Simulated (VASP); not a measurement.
Input of a VASP 6.6.1 run:

INCAR

```
  PREC = Accurate
  ENCUT = 520
  EDIFF = 1E-7
  ISMEAR = 0
  SIGMA = 0.01
  LREAL = F
  LASPH = T
  NELM = 100
  ALGO = Normal
  ISIF = 2
  LWAVE = F
  LCHARG = T
  GGA = PE
  LELF = T
  LVHAR = T
  NBANDS = 18
```

File KPOINTS:

```
Automatic mesh
0
Gamma
  6 6 6
```

POSCAR

```
Li2ICl
1.0
    1.9746769806      1.1400802863      6.3911390515
   -1.9746769806      1.1400802863      6.3911390515
    0.0000000000     -2.2801605726      6.3911390515
Cl I Li
1 1 2
Direct
    1.0000000000      0.0000000000      0.0000000000
    0.5000000000      0.5000000000      0.5000000000
    0.2601449346      0.2601449346      0.2601449346
    0.7398550654      0.7398550654      0.7398550654
```

Potentials or basis: VASP PAW PBE potentials, release 64 (Cl, I, Li_sv).

Launch:

```bash
$ cat potpaw_PBE.64/Cl/POTCAR potpaw_PBE.64/I/POTCAR potpaw_PBE.64/Li_sv/POTCAR > POTCAR
$ mpirun -np 1 vasp_std > vasp.out
```

(1) Estimate the largest force.

(2) Estimate the band gap on the k mesh.

Answers

(1) 0.017 eV/Å.

(2) 3.43 eV.

Caveat: spin-orbit coupling is left out, which moves the levels of the heavy elements.

Time and hardware: the PBE single point behind this (4 atoms in its input) took 90 s of wall time on one MPI rank of Intel Xeon Platinum 8488C (Sapphire Rapids). The host was shared with other jobs.
